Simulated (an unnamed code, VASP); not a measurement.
# Two plane-wave programs on Sb

```
Sb
1.0
     5.12943    0.00000    0.00000
     0.00000    4.24008    0.00000
     0.00000    0.00000   29.02170
Sb
4
Direct
  0.05942 0.00000 0.37522
  0.44058 0.50000 0.37522
  0.55942 0.50000 0.27947
  0.94058 0.00000 0.27947
```

Alike in both runs: task single point; functional PBE; k mesh 6 × 6 × 1; occupations fermi-dirac, width 0.02 eV; no spin polarisation.

|  | VASP | unnamed code |
| --- | --- | --- |
| version | VASP 6.6.1 | unnamed code |
| potentials or method | VASP PAW PBE potentials, release 64 (Sb_d_GW) | plane waves, PAW |
| plane-wave cutoff (eV) | 400 | 420 |
| valence electrons in the cell | 60 | 60 |

|  | VASP | unnamed code | unnamed code less VASP |
| --- | --- | --- | --- |
| rms of the force components (eV/Å) | 0.146 | 0.147 | +0.0016 |

Atom by atom the forces differ by 0.002 eV/Å (rms over components).

Spin-orbit coupling is off throughout.

Run times:

- unnamed code: 16 s of wall time on 2 threads of an AMD EPYC 7R13 (Zen 3), started by `dft run input.yaml --threads 2 --pin off --max-ram 20275MiB --backend cpu --events-out ev --progress --plain --runs-dir out`.

Each run was timed once on a host shared with other jobs, which can slow it. A run may also have computed things that aren't shown. The unnamed code was a development build. These times show the scale of the cost.
